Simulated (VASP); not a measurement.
Zn: single point with PBE

Crystal: Zn.

```xyz
2
Lattice="2.6248 0.0000 0.0000 -1.3124 2.2732 0.0000 0.0000 0.0000 4.9467" Properties=species:S:1:pos:R:3 pbc="T T T"
Zn    0.0000    1.5154    1.2367
Zn    1.3124    0.7577    3.7100
```

This cell differs from its parent crystal: strain -0.0150 x Voigt [1, 1, 0, 0, 0, 0].

* Program: VASP 6.6.1
* Task: single point
* Functional: PBE
* Potentials or basis: VASP PAW PBE potentials, release 64 (Zn)
* Cutoff: 520 eV
* k mesh: 24 × 24 × 10
* Occupations: gaussian, width 0.15 eV
* Spin: no spin polarisation

```
Pressure               : 3.2 GPa
Band gap on the k mesh : zero (bands 12 and 13 overlap by 4.70 eV)
```

Stress tensor (GPa, compression positive):
```
3.21 0.00 0.00
0.00 3.21 0.00
0.00 0.00 3.08
```

Levels at points of the mesh, in eV from the Fermi level:
```tsv
k point	band 10	band 11	band 12	band 13	band 14	band 15
(0.00, 0.00, 0.00)	-7.11	-7.11	-3.81	-3.15	13.43	17.20
(0.50, 0.00, 0.00)	-6.88	-2.84	-2.06	2.65	3.62	4.24
(0.00, 0.00, 0.50)	-7.19	-7.19	-7.19	4.44	4.44	19.49
(0.50, 0.00, 0.50)	-6.89	-1.89	-1.89	0.29	0.29	10.19
```

Wall time 3.6 min on 1 thread of Intel Xeon 8259CL, on a shared host, peak memory 0.27 GiB.

Caveat: the cell differs from its parent crystal (strain -0.0150 x Voigt [1, 1, 0, 0, 0, 0]); the cell stands under pressure.
